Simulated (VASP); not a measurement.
Set up this calculation in VASP 6.6.1, as the native input.

| Property | Result |
| --- | --- |
| Task | single point |
| Functional | r2SCAN |
| Potentials or basis | VASP PAW PBE potentials, release 64 (Cs_sv, O, V_sv) |
| Cutoff | 520 eV |
| k mesh | 7 × 7 × 7 |
| Occupations | fermi-dirac, width 0.1153 eV |
| Spin | no spin polarisation |
| Dipole correction | no |
| Further INCAR settings | ALGO = Normal; EDIFF = 1e-06; NBANDS = 30 |

Crystal: Cs2VO2.

```
CELL_PARAMETERS angstrom
0.00000 4.13700 0.00000
4.13700 0.00000 0.00000
2.06850 2.06850 -7.71669
ATOMIC_POSITIONS crystal
Cs 0.33953 0.33953 0.32095
Cs 0.66047 0.66047 0.67905
O 0.11323 0.11323 0.77353
O 0.88677 0.88677 0.22647
V 0.00000 0.00000 0.00000
```

These files were run (other wordings do the same):

POSCAR

```
Cs2VO2
1.0
    0.0000000000      4.1369957871      0.0000000000
    4.1369957871      0.0000000000      0.0000000000
    2.0684978935      2.0684978935     -7.7166874300
Cs O V
2 2 1
Direct
    0.3395271895      0.3395271895      0.3209456209
    0.6604728105      0.6604728105      0.6790543791
    0.1132343246      0.1132343246      0.7735313509
    0.8867656754      0.8867656754      0.2264686491
    0.0000000000      0.0000000000      0.0000000000
```

INCAR.step1

```
PREC = Accurate ; ENCUT = 520
ISMEAR = -1 ; SIGMA = 0.1153
LREAL = F ; LASPH = T
NELM = 100 ; NBANDS = 30
GGA = PE ; ALGO = Normal
EDIFF = 1E-4 ; LWAVE = T
LCHARG = F
```

INCAR.step2

```
PREC = Accurate ; ENCUT = 520
EDIFF = 1E-6 ; ISMEAR = -1
SIGMA = 0.1153 ; LREAL = F
LASPH = T ; NELM = 100
ALGO = Normal ; ISIF = 2
LWAVE = F ; LCHARG = F
METAGGA = R2SCAN ; LMIXTAU = T
NBANDS = 30 ; ISTART = 1
```

KPOINTS

```
regular mesh
0
Gamma
  7 7 7
```

Potentials or basis: VASP PAW PBE potentials, release 64 (Cs_sv, O, V_sv).

Run with:

```console
$ cat potpaw_PBE.64/Cs_sv/POTCAR potpaw_PBE.64/O/POTCAR potpaw_PBE.64/V_sv/POTCAR > POTCAR
$ cp INCAR.step1 INCAR
$ mpirun -np 1 vasp_std > vasp.out
$ cp INCAR.step2 INCAR
$ mpirun -np 1 vasp_std > vasp.out
```

It gave:

```
Pressure      : 0.3 GPa
Largest force : 0.181 eV/Å
```

Caveat: the PAW data sets were made with another functional, which shifts forces and pressure a little; an odd number of electrons without spin polarisation forces a metal; a magnetic or distorted state may lie lower; the run has no spin polarisation.

It took 9.5 min on 1 thread of AMD EPYC 9R45 96-Core Processor (Zen 5) (shared host), peak memory 0.33 GiB.
